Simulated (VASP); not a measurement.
# CmSb (Pm-3m) in VASP: further runs

The runs below take CmSb through single point, with PBE+U.

Program: VASP 6.6.1. These are calculated values, not measurements. Logs are shortened: lines on timing, memory, paths and dates and some standing lists are left out, and cuts for length are marked.

### 1 The cell of the first run

It takes space group Pm-3m (No. 221, cubic). Conventional cell: a = 3.891 Å, b = 3.891 Å, c = 3.891 Å, α = 90.00°, β = 90.00°, γ = 90.00°. Cm (site symmetry m-3m) has 8 Sb at 3.37 Å and 6 Cm at 3.89 Å within 4.4 Å. Sb (site symmetry m-3m) has 8 Cm at 3.37 Å and 6 Sb at 3.89 Å within 4.4 Å.

### 2 Single point, PBE+U, collinear spin

INCAR reads:

```
SYSTEM = CmSb
PREC     = Accurate       ! precision mode
ENCUT    = 520            ! plane-wave cutoff, eV
EDIFF    = 1E-6           ! SCF threshold, eV
ISMEAR   = 0              ! smearing method
SIGMA    = 0.05           ! smearing width, eV
LREAL    = .False.        ! projectors in reciprocal space
LASPH    = .True.         ! aspherical terms in the spheres
NELM     = 150            ! most SCF steps
ALGO     = Normal         ! electronic algorithm
ISIF     = 2              ! what is computed and relaxed
LWAVE    = .False.        ! write WAVECAR
LCHARG   = .False.        ! write CHGCAR
ISPIN    = 2              ! spin polarisation
MAGMOM   = 7 0            ! initial moments
LORBIT   = 11             ! projections on sites
LMAXMIX  = 6              ! l up to which the mixer works
LDAU     = .True.         ! DFT+U
LDAUTYPE = 2            
LDAUL    = 3 -1           ! shell
LDAUU    = 4 0            ! U, eV
LDAUJ    = 0 0          
LDAUPRINT= 1            
GGA      = PE             ! functional
NBANDS   = 22             ! bands
```

KPOINTS reads:

```
regular mesh
0
Gamma
  8 8 8
  0 0 0
```

POSCAR reads:

```
CmSb
1.0
    3.8914845984      0.0000000000      0.0000000000
    0.0000000000      3.8914845984      0.0000000000
    0.0000000000      0.0000000000      3.8914845984
Cm Sb
1 1
Direct
    0.0000000000      0.0000000000      0.0000000000
    0.5000000000      0.5000000000      0.5000000000
```

Potentials or basis: VASP PAW PBE potentials, release 64 (Cm, Sb).

Command:

```
$ cat potpaw_PBE.64/Cm/POTCAR potpaw_PBE.64/Sb/POTCAR > POTCAR
$ mpirun -np 1 vasp_std > vasp.out
```

OUTCAR:

```text
SYSTEM = CmSb
   PREC = Accurate
   ENCUT = 520
   EDIFF = 1E-6
   ISMEAR = 0
   LREAL = .False.
   LASPH = .True.
   NELM = 150
   ISIF = 2
   ISPIN = 2
   LORBIT = 11
   GGA = PE

 ion  position               nearest neighbor table
   1  0.000  0.000  0.000-   2 3.37   2 3.37   2 3.37   2 3.37   2 3.37   2 3.37   2 3.37   2 3.37

   2  0.500  0.500  0.500-   1 3.37   1 3.37   1 3.37   1 3.37   1 3.37   1 3.37   1 3.37   1 3.37

  LATTYP: Found a simple cubic cell.
 ALAT       =     3.8914845984

  Lattice vectors:

 A1 = (   3.8914845984,   0.0000000000,   0.0000000000)
 A2 = (   0.0000000000,   3.8914845984,   0.0000000000)
 A3 = (   0.0000000000,   0.0000000000,   3.8914845984)

Analysis of symmetry for initial positions (statically):
=====================================================================
 Subroutine PRICEL returns:
 Original cell was already a primitive cell.

 Routine SETGRP: Setting up the symmetry group for a
 simple cubic supercell.

 Subroutine GETGRP returns: Found 48 space group operations
 (whereof 48 operations were pure point group operations)
 out of a pool of 48 trial point group operations.

The static configuration has the point symmetry O_h .

Analysis of symmetry for dynamics (positions and initial velocities):
=====================================================================
 Subroutine PRICEL returns:
 Original cell was already a primitive cell.

 Routine SETGRP: Setting up the symmetry group for a
 simple cubic supercell.

 Subroutine GETGRP returns: Found 48 space group operations
 (whereof 48 operations were pure point group operations)
 out of a pool of 48 trial point group operations.

The dynamic configuration has the point symmetry O_h .

Analysis of structural, dynamic, and magnetic symmetry:
=====================================================================
 Subroutine PRICEL returns:
 Original cell was already a primitive cell.

 Routine SETGRP: Setting up the symmetry group for a
 simple cubic supercell.

 Subroutine GETGRP returns: Found 48 space group operations
 (whereof 48 operations were pure point group operations)
 out of a pool of 48 trial point group operations.

The overall configuration has the point symmetry O_h .

 Subroutine INISYM returns: Found 48 space group operations
 (whereof 48 operations are pure point group operations),
 and found     1 'primitive' translations

----------------------------------------------------------------------------------------

                                     Primitive cell

  volume of cell :      58.9313

  direct lattice vectors                    reciprocal lattice vectors
     3.891484598  0.000000000  0.000000000     0.256971337  0.000000000  0.000000000
     0.000000000  3.891484598  0.000000000     0.000000000  0.256971337  0.000000000
     0.000000000  0.000000000  3.891484598     0.000000000  0.000000000  0.256971337

  length of vectors
     3.891484598  3.891484598  3.891484598     0.256971337  0.256971337  0.256971337

  position of ions in fractional coordinates (direct lattice)
     0.000000000  0.000000000  0.000000000
     0.500000000  0.500000000  0.500000000

  ion indices of the primitive-cell ions
   primitive index   ion index
                 1           1
                 2           2

----------------------------------------------------------------------------------------

[... 76 lines left out ...]
   ISYM   =      2    0-nonsym 1-usesym 2-fastsym
   POTIM  = 0.5000    time-step for ionic-motion
   TEBEG  =    0.0;   TEEND  =   0.0 temperature during run
   PSTRESS=    0.0 pullay stress
   NELECT =      23.0000    total number of electrons
   NUPDOWN=      -1.0000    fix difference up-down
   EMIN   =  10.00;   EMAX   =-10.00  energy-range for DOS
[... 5 lines left out ...]
     AMIX     =   0.40;   BMIX     =  1.00
     AMIX_MAG =   1.60;   BMIX_MAG =  1.00
  volume/ion in A,a.u.               =      29.47       198.84
  Fermi-wavevector in a.u.,A,eV,Ry     =   1.196379  2.260829 19.474329  1.431323
[... 27 lines left out ...]
  o =  0.9880  v = -0.7906 -0.0000 -0.6124  0.0000 -0.0000 -0.0000  0.0000  0.0000  0.0000  0.0000  0.0000  0.0000  0.0000  0.0000      0.0000  0.0000  0.0000  0.0000  0.0000  0.0000  0.0000  0.0000  0.0000  0.0000  0.0000  0.0000  0.0000  0.0000
  o =  0.9905  v =  0.0000 -0.0000 -0.0000  0.0000 -0.6379  0.5906 -0.4941  0.0000  0.0000  0.0000  0.0000  0.0000  0.0000  0.0000      0.0000  0.0000  0.0000  0.0000  0.0000  0.0000  0.0000  0.0000  0.0000  0.0000  0.0000  0.0000  0.0000  0.0000
  o =  0.9905  v =  0.6124 -0.0000 -0.7906  0.0000 -0.0000 -0.0000  0.0000  0.0000  0.0000  0.0000  0.0000  0.0000  0.0000  0.0000      0.0000  0.0000  0.0000  0.0000  0.0000  0.0000  0.0000  0.0000  0.0000  0.0000  0.0000  0.0000  0.0000  0.0000
  o =  0.9905  v =  0.0000  0.0000 -0.0000  0.0000 -0.4669 -0.8069 -0.3617  0.0000  0.0000  0.0000  0.0000  0.0000  0.0000  0.0000      0.0000  0.0000  0.0000  0.0000  0.0000  0.0000  0.0000  0.0000  0.0000  0.0000  0.0000  0.0000  0.0000  0.0000
  o =  0.9910  v =  0.0000  1.0000 -0.0000 -0.0000  0.0000  0.0000  0.0000  0.0000  0.0000  0.0000  0.0000  0.0000  0.0000  0.0000      0.0000  0.0000  0.0000  0.0000  0.0000  0.0000  0.0000  0.0000  0.0000  0.0000  0.0000  0.0000  0.0000  0.0000

 number of electron      23.0000001 magnetization       7.3635049

 Free energy of the ion-electron system (eV)
  ---------------------------------------------------
  ext. energy  EPLUGINS =         0.00000000
  ---------------------------------------------------
  free energy    TOTEN  =       -22.85373460 eV

  energy without entropy =      -22.85186302  energy(sigma->0) =      -22.85279881

 E-fermi :   8.7175     XC(G=0): -10.4388

 val. band max:        8.7015234526   @ k =   0.5000   0.1250   0.1250
 cond. band min:       8.7299179111   @ k =   0.5000   0.5000   0.2500
 fundamental gap:      0.0283944585
 Fermi energy:         8.7175400742

 spin component 1

 k-point     1 :       0.0000    0.0000    0.0000
  band No.  band energies     occupation
      1     -43.8658      1.00000
      2     -13.5174      1.00000
      3     -13.5174      1.00000
      4     -13.5174      1.00000
      5      -1.6645      1.00000
      6       3.4195      1.00000
[... 1193 lines left out ...]
     21      15.5461      0.00000
     22      17.8453      0.00000

 [... further k-points ...]

------------------------ aborting loop because EDIFF is reached ----------------------------------------

  FORCE on cell =-STRESS in cart. coord.  units (eV):
  Direction    XX          YY          ZZ          XY          YZ          ZX
  --------------------------------------------------------------------------------------
  -------------------------------------------------------------------------------------
  Total       -0.5230689     -0.5230689     -0.5230689     -0.0000000     -0.0000000      0.0000000
  in kB      -14.2207844    -14.2207844    -14.2207844     -0.0000000     -0.0000000      0.0000000
  external PRESSURE =     -14.2207844 kB  Pullay stress =       0.0000000 kB

 VOLUME and BASIS-vectors are now :
 -----------------------------------------------------------------------------
  energy-cutoff  :      520.00
  volume of cell :       58.93
      direct lattice vectors                 reciprocal lattice vectors
     3.891484598  0.000000000  0.000000000     0.256971337  0.000000000  0.000000000
     0.000000000  3.891484598  0.000000000     0.000000000  0.256971337  0.000000000
     0.000000000  0.000000000  3.891484598     0.000000000  0.000000000  0.256971337

 POSITION                                       TOTAL-FORCE (eV/Angst)
 -----------------------------------------------------------------------------------
      0.00000      0.00000      0.00000         0.000000      0.000000      0.000000
      1.94574      1.94574      1.94574         0.000000      0.000000      0.000000
 -----------------------------------------------------------------------------------
    total drift:                                0.000000     -0.000000     -0.000000

  FREE ENERGIE OF THE ION-ELECTRON SYSTEM (eV)
  ---------------------------------------------------
  free  energy   TOTEN  =       -22.8537345994 eV

  energy  without entropy=      -22.8518630241  energy(sigma->0) =      -22.85279881

 total charge

# of ion       s       p       d       f       tot
--------------------------------------------------
    1        2.168   6.211   0.717   6.972  16.068
    2        1.141   1.316   0.020   0.000   2.477
--------------------------------------------------
tot          3.309   7.526   0.737   6.972  18.545

 magnetization (x)

# of ion       s       p       d       f       tot
--------------------------------------------------
    1        0.040  -0.102   0.269   6.852   7.059
    2       -0.008  -0.080   0.004   0.000  -0.084
--------------------------------------------------
tot          0.031  -0.182   0.274   6.852   6.975
```

It took 84 s on 1 thread of Intel Xeon 6975P-C (Granite Rapids), shared host; peak memory 0.25 GiB.

What came out:

```
Free energy                                           : -22.8537 eV
Pressure                                              : -1.4 GPa
Net moment                                            : 7.36 μB per cell
Site moments                                          : Cm +7.06; Sb -0.08 μB
Valence electrons inside the program's atomic spheres : Cm 16.07; Sb 2.48
```

Levels at points of the mesh, in eV from the Fermi level:
Spin up:
| k point | band 12 | band 13 | band 14 | band 15 | band 16 | band 17 | band 18 | band 19 |
| --- | --- | --- | --- | --- | --- | --- | --- | --- |
| (0.00, 0.00, 0.00) | -5.21 | -1.04 | -1.04 | 0.71 | 0.71 | 0.71 | 1.80 | 3.40 |
| (0.50, 0.00, 0.00) | -5.17 | -5.17 | -0.82 | -0.82 | -0.34 | 3.67 | 4.47 | 5.24 |
| (0.50, 0.50, 0.00) | -5.16 | -2.48 | -2.48 | -1.60 | 1.62 | 1.62 | 1.92 | 2.59 |
| (0.50, 0.50, 0.50) | -4.87 | -3.77 | -3.77 | -3.77 | 3.50 | 3.50 | 3.50 | 4.97 |
Spin down:
```csv
k point,band 6,band 7,band 8,band 9,band 10,band 11
"(0.00, 0.00, 0.00)",0.14,0.14,0.27,0.27,0.27,2.46
"(0.50, 0.00, 0.00)",-4.90,-0.42,-0.42,1.11,1.96,2.37
"(0.50, 0.50, 0.00)",-2.43,-2.43,-0.46,0.81,2.40,2.40
"(0.50, 0.50, 0.50)",-3.50,-3.50,-3.50,2.46,2.46,2.46
```

Eigenvalues of the final occupation matrices:
```
    site  spin  trace                         eigenvalues
site 1 f     1   6.93  0.99 0.99 0.99 0.99 0.99 0.99 0.99
site 1 f     2   0.06  0.00 0.01 0.01 0.01 0.01 0.01 0.03
```

Caveat: the magnetic or orbital state may not be the lowest; spin-orbit coupling is left out, which moves the levels of the heavy elements; the U is typed as a test and isn't derived for this compound.

### 3 Single point, PBE+U, collinear spin

This run uses another cell than the first one, of 28.73 Å³/atom.

POSCAR reads:

```
CmSb
1.0
    3.8589488354      0.0000000000      0.0000000000
    0.0000000000      3.8589488354      0.0000000000
    0.0000000000      0.0000000000      3.8589488354
Cm Sb
1 1
Direct
    0.0000000000      0.0000000000      0.0000000000
    0.5000000000      0.5000000000      0.5000000000
```

INCAR.step1 reads:

```
SYSTEM = CmSb
PREC = Accurate
ENCUT = 520
EDIFF = 1E-6
ISMEAR = 0
SIGMA = 0.05
LREAL = .FALSE.
LASPH = .TRUE.
NELM = 150
ALGO = Normal
ISIF = 2
LWAVE = .FALSE.
LCHARG = .TRUE.
ISPIN = 2
MAGMOM = 7.84 0
LMAXMIX = 6
LDAU = .TRUE.
LDAUTYPE = 2
LDAUL = 3 -1
LDAUU = 4 0
LDAUJ = 0 0
LDAUPRINT = 1
GGA = PE
NBANDS = 22
```

KPOINTS.step1 reads:

```
Automatic mesh
0
G
  8 8 8
  0 0 0
```

INCAR.step2 reads:

```
SYSTEM = CmSb
PREC = Accurate
ENCUT = 520
EDIFF = 1E-6
ISMEAR = -5
SIGMA = 0.05
LREAL = .FALSE.
LASPH = .TRUE.
NELM = 150
ALGO = Normal
ISIF = 2
LWAVE = .FALSE.
LCHARG = .FALSE.
ISPIN = 2
MAGMOM = 7.84 0
LORBIT = 11
LMAXMIX = 6
LDAU = .TRUE.
LDAUTYPE = 2
LDAUL = 3 -1
LDAUU = 4 0
LDAUJ = 0 0
LDAUPRINT = 1
GGA = PE
NEDOS = 2001
ICHARG = 11
```

KPOINTS.step2 reads:

```
Automatic mesh
0
G
  12 12 12
  0 0 0
```

Potentials or basis: VASP PAW PBE potentials, release 64 (Cm, Sb).

Command:

```
$ cat potpaw_PBE.64/Cm/POTCAR potpaw_PBE.64/Sb/POTCAR > POTCAR
$ cp INCAR.step1 INCAR
$ cp KPOINTS.step1 KPOINTS
$ mpirun -np 1 vasp_std > vasp.out
$ cp INCAR.step2 INCAR
$ cp KPOINTS.step2 KPOINTS
$ mpirun -np 1 vasp_std > vasp.out
```

Wall time 2.4 min (1 thread of Intel Xeon 6975P-C (Granite Rapids), shared host); peak memory 0.31 GiB.

Results (log left out):

```
Net moment                                            : 7.38 μB per cell
Site moments                                          : Cm +7.04; Sb -0.09 μB
Valence electrons inside the program's atomic spheres : Cm 16.08; Sb 2.50
```

Levels at points of the mesh, in eV from the Fermi level:
Spin up:
| k point | band 13 | band 14 | band 15 | band 16 | band 17 | band 18 |
| --- | --- | --- | --- | --- | --- | --- |
| (0.00, 0.00, 0.00) | -1.06 | -1.06 | 0.81 | 0.81 | 0.81 | 2.06 |
| (0.50, 0.00, 0.00) | -5.05 | -0.81 | -0.81 | -0.34 | 3.81 | 4.64 |
| (0.50, 0.50, 0.00) | -2.45 | -2.45 | -1.58 | 1.68 | 1.68 | 2.04 |
| (0.50, 0.50, 0.50) | -3.83 | -3.83 | -3.83 | 3.65 | 3.65 | 3.65 |
Spin down:
| k point | band 6 | band 7 | band 8 | band 9 | band 10 | band 11 |
| --- | --- | --- | --- | --- | --- | --- |
| (0.00, 0.00, 0.00) | 0.14 | 0.14 | 0.34 | 0.34 | 0.34 | 2.56 |
| (0.50, 0.00, 0.00) | -4.95 | -0.40 | -0.40 | 1.13 | 2.02 | 2.46 |
| (0.50, 0.50, 0.00) | -2.41 | -2.41 | -0.42 | 0.88 | 2.49 | 2.49 |
| (0.50, 0.50, 0.50) | -3.56 | -3.56 | -3.56 | 2.56 | 2.56 | 2.56 |

Eigenvalues of the final occupation matrices:
| site | spin | trace | eigenvalues |
| --- | --- | --- | --- |
| site 1 f | 1 | 6.92 | 0.99 0.99 0.99 0.99 0.99 0.99 0.99 |
| site 1 f | 2 | 0.06 | 0.01 0.01 0.01 0.01 0.01 0.01 0.03 |

Caveat: the magnetic or orbital state may not be the lowest; spin-orbit coupling is left out, which moves the levels of the heavy elements; the U is typed as a test and isn't derived for this compound.

### 4 Single point, PBE+U, collinear spin (30.74 Å³/atom)

This run uses another cell than the first one, of 30.74 Å³/atom.

INCAR reads:

```
SYSTEM = CmSb
PREC     = Accurate       ! precision mode
ENCUT    = 520            ! plane-wave cutoff, eV
EDIFF    = 1E-6           ! SCF threshold, eV
ISMEAR   = 0              ! smearing method
SIGMA    = 0.05           ! smearing width, eV
LREAL    = .FALSE.        ! projectors in reciprocal space
LASPH    = .TRUE.         ! aspherical terms in the spheres
NELM     = 150            ! most SCF steps
ALGO     = Normal         ! electronic algorithm
ISIF     = 2              ! what is computed and relaxed
LWAVE    = .FALSE.        ! write WAVECAR
LCHARG   = .TRUE.         ! write CHGCAR
ISPIN    = 2              ! spin polarisation
MAGMOM   = 7.86 -0.12     ! initial moments
LORBIT   = 11             ! projections on sites
LMAXMIX  = 6              ! l up to which the mixer works
LDAU     = .TRUE.         ! DFT+U
LDAUTYPE = 2            
LDAUL    = 3 -1           ! shell
LDAUU    = 4 0            ! U, eV
LDAUJ    = 0 0          
LDAUPRINT= 1            
GGA      = PE             ! functional
LELF     = .TRUE.         ! ELF
LVHAR    = .TRUE.       
NBANDS   = 22             ! bands
```

KPOINTS reads:

```
Automatic mesh
0
G
  8 8 8
  0 0 0
```

POSCAR reads:

```
CmSb
1.0
    3.9469680693      0.0000000000      0.0000000000
    0.0000000000      3.9469680693      0.0000000000
    0.0000000000      0.0000000000      3.9469680693
Cm Sb
1 1
Direct
    0.0000000000      0.0000000000      0.0000000000
    0.5000000000      0.5000000000      0.5000000000
```

Command:

```
$ cat potpaw_PBE.64/Cm/POTCAR potpaw_PBE.64/Sb/POTCAR > POTCAR
$ mpirun -np 1 vasp_std > vasp.out
```

Run time: 81 s. Hardware: 1 thread of Intel Xeon 6975P-C (Granite Rapids), shared host; peak memory 0.26 GiB.

It converged, with:

- Free energy: -22.8140 eV
- Pressure: -3.4 GPa
- Net moment: 7.36 μB per cell
- Site moments: Cm +7.05; Sb -0.08 μB
- Valence electrons inside the program's atomic spheres: Cm 16.02; Sb 2.46

Levels at points of the mesh, in eV from the Fermi level:
Spin up:
```csv
k point,band 12,band 13,band 14,band 15,band 16,band 17,band 18,band 19
"(0.00, 0.00, 0.00)",-5.32,-0.94,-0.94,0.63,0.63,0.63,1.45,3.26
"(0.50, 0.00, 0.00)",-5.29,-5.19,-0.78,-0.78,-0.28,3.52,4.25,5.08
"(0.50, 0.50, 0.00)",-5.28,-2.44,-2.44,-1.55,1.59,1.59,1.80,2.40
"(0.50, 0.50, 0.50)",-5.02,-3.59,-3.59,-3.59,3.34,3.34,3.34,4.61
```
Spin down:
| k point | band 4 | band 5 | band 6 | band 7 | band 8 | band 9 | band 10 | band 11 | band 12 | band 13 |
| --- | --- | --- | --- | --- | --- | --- | --- | --- | --- | --- |
| (0.00, 0.00, 0.00) | -19.47 | -10.11 | 0.22 | 0.22 | 0.23 | 0.23 | 0.23 | 2.38 | 2.38 | 2.38 |
| (0.50, 0.00, 0.00) | -19.44 | -8.66 | -4.73 | -0.39 | -0.39 | 1.15 | 1.93 | 2.29 | 2.38 | 2.38 |
| (0.50, 0.50, 0.00) | -19.42 | -8.54 | -2.38 | -2.38 | -0.44 | 0.79 | 2.32 | 2.32 | 2.61 | 2.61 |
| (0.50, 0.50, 0.50) | -19.68 | -7.55 | -3.33 | -3.33 | -3.33 | 2.37 | 2.37 | 2.37 | 2.61 | 2.64 |

Eigenvalues of the final occupation matrices:
```csv
site,spin,trace,eigenvalues
site 1 f,1,6.93,0.99 0.99 0.99 0.99 0.99 0.99 0.99
site 1 f,2,0.06,0.00 0.00 0.00 0.01 0.01 0.01 0.03
```

Caveat: the magnetic or orbital state may not be the lowest; the cell stands under tension; spin-orbit coupling is left out, which moves the levels of the heavy elements; the U is typed as a test and isn't derived for this compound.

### 5 Summary

```tsv
cell	k mesh for the DOS	occupations for the DOS	gap on the mesh (eV)	pressure (GPa)	moment (μB)
a = 3.891 Å, 2 atoms	-	-	none	-1.4	7.36
a = 3.859 Å, 2 atoms	12 × 12 × 12	tetrahedron	-	-	7.38
a = 3.947 Å, 2 atoms	-	-	none	-3.4	7.36
```

Alike in all rows: task single point; level PBE+U; potentials or basis VASP PAW PBE potentials, release 64 (Cm, Sb); spin collinear; Cm f U = 4.0 eV; k mesh 8 × 8 × 8; cutoff (eV) 520; smearing gaussian 0.05 eV.

Caveats: the magnetic or orbital state may not be the lowest; spin-orbit coupling is left out, which moves the levels of the heavy elements; the U is typed as a test and isn't derived for this compound; the cell stands under tension (at least some runs).

Absolute energies hang on the potentials; compare differences alone.

The gap in the log of VASP goes by the Fermi energy; the results here count the filled bands.